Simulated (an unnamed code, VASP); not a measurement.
# One calculation of MgSe, two programs

```xyz
6
Lattice="5.6817 0.0000 0.0000 0.0000 5.6817 0.0000 0.0000 0.0000 7.7146" Properties=species:S:1:pos:R:3 pbc="T T T"
Mg    0.0000    0.0000    2.4402
Mg    0.0000    0.0000    5.2743
Mg    2.8409    2.8409    0.0000
Se    0.0000    0.0000    0.0000
Se    0.0000    2.8409    0.0000
Se    2.8409    0.0000    0.0000
```

Alike in both runs: functional PBE; k mesh 3 × 3 × 2; occupations gaussian, width 0.15 eV; no spin polarisation.

The unnamed code relaxed the structure, and its values are those at the end. VASP's run is a single point on that final structure, the one shown.

```csv
,VASP,unnamed code
version,VASP 6.6.1,unnamed code
potentials or method,"VASP PAW PBE potentials, release 64 (Mg, Se), cutoff 600 eV","scalar-relativistic, plane waves, PAW"
valence electrons in the cell,24,78
```

The unnamed code gave:

* gap on the k mesh at the Fermi level (eV): none
* pressure (GPa): 0.0
* rms of the force components (eV/Å): 0.007

Task: Which values does VASP return?

Result: gap on the k mesh at the Fermi level (eV): none; pressure (GPa): 0.0; rms of the force components (eV/Å): 0.010.

A gap of «none» marks a metal or a gap that the smearing closes. With one functional, cell and mesh, what is left measures potentials, basis and numerics. VASP's potentials hold 24 valence electrons a cell and the unnamed code's 78, so a difference there can come from the potentials and not from the codes.

The k mesh is coarse, so the values compare programs but aren't converged.

Time and hardware:

|  | unnamed code | VASP |
| --- | --- | --- |
| wall time | 85 s | not given |
| run on | 1 thread | 1 core |
| processor | Intel Xeon at 2.3 GHz | Intel Xeon Platinum 8375C (Ice Lake) |
| launch command | `dft run input.yaml --threads 1 --pin off --max-ram 2304MiB --backend cpu --events-out ev --progress --plain --runs-dir out` | `mpirun -np 1 vasp_std > vasp.out` |

Each run was timed once on a host shared with other jobs, which can slow it. The unnamed code's time covers its whole relaxation, of 13 steps. The unnamed code was a development build. These times show the scale of the cost.
